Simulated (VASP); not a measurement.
## B: single point with LDA

B:

```xyz
1
Lattice="-1.1538 1.1538 1.1538 1.1538 -1.1538 1.1538 1.1538 1.1538 -1.1538" Properties=species:S:1:pos:R:3 pbc="T T T"
B     0.0000    0.0000    0.0000
```

| Quantity | Value |
| --- | --- |
| Program | VASP 6.6.1 |
| Task | single point |
| Functional | LDA |
| Potentials or basis | VASP PAW LDA potentials, release 64 (B) |
| Cutoff | 520 eV |
| k mesh | 18 × 18 × 18 |
| Occupations | fermi-dirac, width 0.08 eV |
| Spin | no spin polarisation |

- Pressure: -8.0 GPa

Levels at points of the mesh, in eV from the Fermi level:
```
           k point  band 1  band 2  band 3  band 4  band 5
(0.00, 0.00, 0.00)  -18.50   15.20   15.20   15.20   33.88
(0.50, 0.00, 0.00)   -9.15   -4.49    8.49   12.41   22.29
(0.50, 0.50, 0.50)    0.31    0.31    0.31   10.34   10.34
```

Run time: 4.3 s on 1 thread of Intel(R) Xeon(R) Platinum 8259CL CPU @ 2.50GHz (Skylake/Cascade Lake), with other jobs on the host, peak memory 0.11 GiB.
